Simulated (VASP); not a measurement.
# Fe in VASP: further runs

Fe is run at these levels: PBE; tasks: single point.

Everything below comes from runs of VASP 6.6.1. Logs are shortened: lines on timing, memory, paths and dates and some standing lists are left out, and cuts for length are marked.

## (1) The cell of the first run

The cell holds a slab with vacuum, 4 atoms: a = 4.004 Å, b = 4.004 Å, c = 18.452 Å, α = 90.00°, β = 90.00°, γ = 120.00°.

## (2) Single point, PBE, collinear spin, ferromagnetic start

The input, INCAR:

```
ALGO = Normal ; DIPOL = 0.5 0.5 0.500
EDIFF = 1E-6 ; ENCUT = 520
GGA = PE ; IDIPOL = 3
ISIF = 2 ; ISMEAR = -1
ISPIN = 2 ; LASPH = True
LCHARG = False ; LDIPOL = True
LMAXMIX = 4 ; LORBIT = 11
LREAL = False ; LWAVE = False
MAGMOM = 2.5 2.5 2.5 2.5 ; NBANDS = 28
NELM = 150 ; PREC = Accurate
SIGMA = 0.1
```

The input, KPOINTS:

```
k-points
0
Gamma
  11 11 1
```

The input, POSCAR:

```
Fe
1.0
    4.0041382849      0.0000000000      0.0000000000
   -2.0020691424      3.4676854750      0.0000000000
    0.0000000000      0.0000000000     18.4520000000
Fe
4
Direct
    0.0000000000      0.0000000000      0.4389134456
    0.3333333333      0.6666666667      0.4894393549
    0.6666666667      0.3333333333      0.5105606398
    0.0000000000      0.0000000000      0.5610865594
```

Potentials or basis: VASP PAW PBE potentials, release 64 (Fe).

On the command line:

```
> cat potpaw_PBE.64/Fe/POTCAR > POTCAR
> mpirun -np 1 vasp_std > vasp.out
```

OUTCAR:

```text
EDIFF = 1E-6
   ENCUT = 520
   GGA = PE
   ISIF = 2
   ISMEAR = -1
   ISPIN = 2
   LASPH = True
   LORBIT = 11
   LREAL = False
   NELM = 150
   PREC = Accurate

 ion  position               nearest neighbor table
   1  0.000  0.000  0.439-   4 2.25   2 2.49   2 2.49   2 2.49   3 2.66   3 2.66   3 2.66
   2  0.333  0.667  0.489-   3 2.34   3 2.34   3 2.34   1 2.49   1 2.49   1 2.49   4 2.66   4 2.66
                             4 2.66
   3  0.667  0.333  0.511-   2 2.34   2 2.34   2 2.34   4 2.49   4 2.49   4 2.49   1 2.66   1 2.66
                             1 2.66
   4  0.000  0.000  0.561-   1 2.25   3 2.49   3 2.49   3 2.49   2 2.66   2 2.66   2 2.66

  LATTYP: Found a hexagonal cell.
 ALAT       =     4.0041382849
 C/A-ratio  =     4.6082324553

  Lattice vectors:

 A1 = (   4.0041382849,   0.0000000000,   0.0000000000)
 A2 = (  -2.0020691424,   3.4676854750,   0.0000000000)
 A3 = (   0.0000000000,   0.0000000000,  18.4520000000)

Analysis of symmetry for initial positions (statically):
=====================================================================
 Subroutine PRICEL returns:
 Original cell was already a primitive cell.

 Routine SETGRP: Setting up the symmetry group for a
 hexagonal supercell.

 Subroutine GETGRP returns: Found 12 space group operations
 (whereof 12 operations were pure point group operations)
 out of a pool of 24 trial point group operations.

The static configuration has the point symmetry D_3d.

Analysis of symmetry for dynamics (positions and initial velocities):
=====================================================================
 Subroutine PRICEL returns:
 Original cell was already a primitive cell.

 Routine SETGRP: Setting up the symmetry group for a
 hexagonal supercell.

 Subroutine GETGRP returns: Found 12 space group operations
 (whereof 12 operations were pure point group operations)
 out of a pool of 24 trial point group operations.

The dynamic configuration has the point symmetry D_3d.

Analysis of structural, dynamic, and magnetic symmetry:
=====================================================================
 Subroutine PRICEL returns:
 Original cell was already a primitive cell.

 Routine SETGRP: Setting up the symmetry group for a
 hexagonal supercell.

 Subroutine GETGRP returns: Found 12 space group operations
 (whereof 12 operations were pure point group operations)
 out of a pool of 24 trial point group operations.

The overall configuration has the point symmetry D_3d.

 Subroutine INISYM returns: Found 12 space group operations
 (whereof 12 operations are pure point group operations),
 and found     1 'primitive' translations

----------------------------------------------------------------------------------------

                                     Primitive cell

  volume of cell :     256.2077

  direct lattice vectors                    reciprocal lattice vectors
     4.004138285  0.000000000  0.000000000     0.249741625  0.144188394  0.000000000
    -2.002069142  3.467685475  0.000000000     0.000000000  0.288376788  0.000000000
     0.000000000  0.000000000 18.452000000     0.000000000  0.000000000  0.054194667

  length of vectors
     4.004138285  4.004138285 18.452000000     0.288376788  0.288376788  0.054194667

  position of ions in fractional coordinates (direct lattice)
     0.000000000  0.000000000  0.438913446
     0.333333333  0.666666667  0.489439355
     0.666666667  0.333333333  0.510560640
     0.000000000  0.000000000  0.561086559

  ion indices of the primitive-cell ions
   primitive index   ion index
                 1           1
                 2           2
                 3           3
                 4           4

----------------------------------------------------------------------------------------

 KPOINTS: k-points

Automatic generation of k-mesh.
 Grid dimensions read from file:
 generate k-points for:   11   11    1

 Generating k-lattice:

[... 22 lines left out ...]
  0.363636  0.000000  0.000000      6.000000
  0.454545  0.000000  0.000000      6.000000
[... 8 lines left out ...]
  0.272727  0.272727  0.000000      6.000000
  0.363636  0.272727  0.000000      6.000000
   k-points           NKPTS =     16   k-points in BZ     NKDIM =     16   number of bands    NBANDS=     28
   number of dos      NEDOS =    301   number of ions     NIONS =      4
   total plane-waves  NPLWV = 126000
   dimension x,y,z NGX =    30 NGY =   30 NGZ =  140
   dimension x,y,z NGXF=    60 NGYF=   60 NGZF=  280
   ions per type =               4
   NGX,Y,Z   is equivalent  to a cutoff of  12.46, 12.46, 12.61 a.u.
   NGXF,Y,Z  is equivalent  to a cutoff of  24.91, 24.91, 25.23 a.u.
 SYSTEM =  unknown system
   PREC   = accura    normal or accurate (medium, high low for compatibility)
   ISTART =      0    job   : 0-new  1-cont  2-samecut
   ICHARG =      2    charge: 1-file 2-atom 10-const
   ISPIN  =      2    spin polarized calculation?
   LNONCOLLINEAR =      F non collinear calculations
   LSORBIT =      F    spin-orbit coupling
   LASPH  =      T    aspherical Exc in radial PAW
   ENCUT  =  520.0 eV  38.22 Ry    6.18 a.u.   7.45  7.45 34.31*2*pi/ulx,y,z
   NELM   =    150;   NELMIN=  2; NELMDL= -5     # of ELM steps
   EDIFF  = 0.1E-05   stopping-criterion for ELM
   LREAL  =      F    real-space projection
   EDIFFG = 0.1E-04   stopping-criterion for IOM
   NSW    =      0    number of steps for IOM
   IBRION =     -1    ionic relax: 0-MD 1-quasi-New 2-CG
   NFREE  =      0    steps in history (QN), initial steepest desc. (CG)
   ISIF   =      2    stress and relaxation
   ISYM   =      2    0-nonsym 1-usesym 2-fastsym
   POTIM  = 0.5000    time-step for ionic-motion
   TEBEG  =    0.0;   TEEND  =   0.0 temperature during run
   PSTRESS=    0.0 pullay stress
   NELECT =      32.0000    total number of electrons
   NUPDOWN=      -1.0000    fix difference up-down
   EMIN   =  10.00;   EMAX   =-10.00  energy-range for DOS
   EFERMI =   0.00;   METHOD = LEGACY
   ISMEAR =    -1;   SIGMA  =   0.10  broadening in eV -4-tet -1-fermi 0-gaus
   EFERMI_NEDOS =   21; number of points for ismear=-14 and -15
   IALGO  =     38    algorithm
   IMIX   =      4    mixing-type and parameters
     AMIX     =   0.40;   BMIX     =  1.00
     AMIX_MAG =   1.60;   BMIX_MAG =  1.00
  volume/ion in A,a.u.               =      64.05       432.24
  Fermi-wavevector in a.u.,A,eV,Ry     =   0.818328  1.546416  9.111288  0.669661
  Thomas-Fermi vector in A             =   1.928935
   LORBIT       =     11    0 simple, 1 ext, 2 COOP (PROOUT), +10 PAW based schemes
   GGA     = PE    functional components
   LHFCALC =     F    Hartree Fock is set to
   AEXX    =    0.0000 exact exchange contribution
   IVDW    =     0    specifies the selected vdW correction
   LEPSILON=     F    determine dielectric tensor
   LRPA    =     F    only Hartree local field effects (RPA)
 spin polarized calculation
  energy-cutoff  :      520.00
  volume of cell :      256.21
 maximum number of plane-waves:      6951
 NGX is ok and might be reduce to    30
   NGX = 15   NGY = 15   NGZ = 69

 dipolmoment           0.000000      0.000000     -0.000000 electrons x Angstroem

 number of electron      32.0000028 magnetization       9.8938147

 number of electron      32.0000028 magnetization      10.7987281

 dipolmoment           0.000000      0.000000      0.000000 electrons x Angstroem

 Free energy of the ion-electron system (eV)
  ---------------------------------------------------
  ext. energy  EPLUGINS =         0.00000000
  ---------------------------------------------------
  free energy    TOTEN  =       -28.72399560 eV

  energy without entropy =      -28.57756338  energy(sigma->0) =      -28.65077949

 E-fermi :  -2.0861     XC(G=0):  -3.4952

 val. band max:       -2.1023343815   @ k =   0.0909   0.0909   0.0000
 cond. band min:      -2.0749848751   @ k =   0.4545   0.0909   0.0000
 fundamental gap:      0.0273495064
 Fermi energy:        -2.0861009812

 spin component 1

 k-point     1 :       0.0000    0.0000    0.0000
  band No.  band energies     occupation
      1      -8.8869      1.00000
      2      -6.3968      1.00000
      3      -6.3968      1.00000
      4      -5.6749      1.00000
      5      -5.5059      1.00000
      6      -5.5059      1.00000
[... 485 lines left out ...]
     27       1.9608      0.00000
     28       4.3700      0.00000
 Fermi energy:        -2.0861009812

 spin component 2

 k-point     1 :       0.0000    0.0000    0.0000
  band No.  band energies     occupation
      1      -8.5404      1.00000
      2      -4.4736      1.00000
      3      -4.4736      1.00000
      4      -4.4352      1.00000
      5      -3.6609      1.00000
      6      -3.4745      1.00000
[... 485 lines left out ...]
     27       2.9360      0.00000
     28       4.7219      0.00000

------------------------ aborting loop because EDIFF is reached ----------------------------------------

 vacuum level on the upper side and lower side of the slab       (xc-potential included)        -0.003        -0.003

  FORCE on cell =-STRESS in cart. coord.  units (eV):
  Direction    XX          YY          ZZ          XY          YZ          ZX
  --------------------------------------------------------------------------------------
  -------------------------------------------------------------------------------------
  Total       -1.0827387     -1.0827387     -0.0752141     -0.0000000      0.0000000      0.0000000
  in kB       -6.7708316     -6.7708316     -0.4703460     -0.0000000      0.0000000      0.0000000
  external PRESSURE =      -4.6706697 kB  Pullay stress =       0.0000000 kB

 VOLUME and BASIS-vectors are now :
 -----------------------------------------------------------------------------
  energy-cutoff  :      520.00
  volume of cell :      256.21
      direct lattice vectors                 reciprocal lattice vectors
     4.004138285  0.000000000  0.000000000     0.249741625  0.144188394  0.000000000
    -2.002069142  3.467685475  0.000000000     0.000000000  0.288376788  0.000000000
     0.000000000  0.000000000 18.452000000     0.000000000  0.000000000  0.054194667

 POSITION                                       TOTAL-FORCE (eV/Angst)
 -----------------------------------------------------------------------------------
      0.00000      0.00000      8.09883        -0.000000     -0.000000      0.038398
     -0.00000      2.31179      9.03113         0.000000     -0.000000     -0.027135
      2.00207      1.15590      9.42086        -0.000000      0.000000      0.027135
      0.00000      0.00000     10.35317        -0.000000      0.000000     -0.038398
 -----------------------------------------------------------------------------------
    total drift:                                0.000000     -0.000000      0.000020

  FREE ENERGIE OF THE ION-ELECTRON SYSTEM (eV)
  ---------------------------------------------------
  free  energy   TOTEN  =       -28.7239956043 eV

  energy  without entropy=      -28.5775633779  energy(sigma->0) =      -28.65077949

 vacuum level on the upper side and lower side of the slab         1.862         1.862

 total charge

# of ion       s       p       d       tot
------------------------------------------
    1        0.463   0.314   6.201   6.978
    2        0.503   0.462   6.252   7.217
    3        0.503   0.462   6.252   7.217
    4        0.463   0.314   6.201   6.978
--------------------------------------------------
tot          1.932   1.552  24.906  28.390

 magnetization (x)

# of ion       s       p       d       tot
------------------------------------------
    1        0.003  -0.008   2.911   2.906
    2       -0.010  -0.032   2.377   2.335
    3       -0.010  -0.032   2.377   2.335
    4        0.003  -0.008   2.911   2.906
--------------------------------------------------
tot         -0.015  -0.081  10.578  10.482
```

Wall time 11 min (1 thread of Intel Xeon 6975P-C, shared host); peak memory 0.52 GiB.

Results:

```yaml
Free_energy: -28.7240 eV
Largest_force: 0.038 eV/Å
Net_moment: 10.80 μB per cell
Site_moments: Fe +2.91, +2.33 μB
Valence_electrons_inside_the_program's_atomic_spheres: Fe 6.98, 7.22
```

Forces in eV/Å, atoms in the order of the input:
```
Fe   0.000  0.000  0.038
Fe   0.000  0.000 -0.027
Fe   0.000  0.000  0.027
Fe   0.000  0.000 -0.038
```

## (3) Single point, PBE, collinear spin, ferromagnetic start

The input, INCAR:

```
SYSTEM = Fe
PREC     = Accurate       ! precision mode
ENCUT    = 520            ! plane-wave cutoff, eV
EDIFF    = 1E-7           ! SCF threshold, eV
ISMEAR   = -1             ! smearing method
SIGMA    = 0.1            ! smearing width, eV
LREAL    = .False.        ! projectors in reciprocal space
LASPH    = .True.         ! aspherical terms in the spheres
NELM     = 150            ! most SCF steps
ALGO     = Normal         ! electronic algorithm
ISIF     = 2              ! what is computed and relaxed
LWAVE    = .False.        ! write WAVECAR
LCHARG   = .False.        ! write CHGCAR
ISPIN    = 2              ! spin polarisation
MAGMOM   = 2.5 2.5 2.5 2.5 ! initial moments
LORBIT   = 11             ! projections on sites
LMAXMIX  = 4              ! l up to which the mixer works
LDIPOL   = .True.       
IDIPOL   = 3            
DIPOL    = 0.5 0.5 0.500
GGA      = PE             ! functional
NBANDS   = 28             ! bands
```

The input, KPOINTS:

```
Automatic mesh
0
Gamma
  11 11 1
  0 0 0
```

The input, POSCAR:

```
Fe
1.0
    4.0041382849      0.0000000000      0.0000000000
   -2.0020691424      3.4676854750      0.0000000000
    0.0000000000      0.0000000000     18.4520000000
Fe
4
Direct
    0.0000000000      0.0000000000      0.4389190443
    0.3333333333      0.6666666667      0.4893965466
    0.6666666667      0.3333333333      0.5106034510
    0.0000000000      0.0000000000      0.5610809579
```

Potentials or basis: VASP PAW PBE potentials, release 64 (Fe).

On the command line:

```
> cat potpaw_PBE.64/Fe/POTCAR > POTCAR
> mpirun -np 1 vasp_std > vasp.out
```

Wall time 11 min (1 thread of Intel Xeon 6975P-C, shared host); peak memory 0.52 GiB.

It converged, with:

```yaml
Free_energy: -28.7240 eV
Largest_force: 0.036 eV/Å
Net_moment: 10.80 μB per cell
Site_moments: Fe +2.91, +2.33 μB
Valence_electrons_inside_the_program's_atomic_spheres: Fe 6.98, 7.22
```

Forces in eV/Å, atoms in the order of the input:
```
Fe   0.000  0.000  0.036
Fe   0.000  0.000 -0.022
Fe   0.000  0.000  0.022
Fe   0.000  0.000 -0.036
```

Levels at points of the mesh, in eV from the Fermi level:
Spin up:
| k point | band 18 | band 19 | band 20 | band 21 | band 22 | band 23 | band 24 | band 25 |
| --- | --- | --- | --- | --- | --- | --- | --- | --- |
| (0.00, 0.00, 0.00) | -1.09 | -1.09 | -1.01 | -0.68 | -0.68 | 1.69 | 3.62 | 3.95 |
Spin down:
```
           k point  band 9  band 10  band 11  band 12  band 13  band 14
(0.00, 0.00, 0.00)   -0.98    -0.18    -0.14    -0.14     0.89     1.31
```
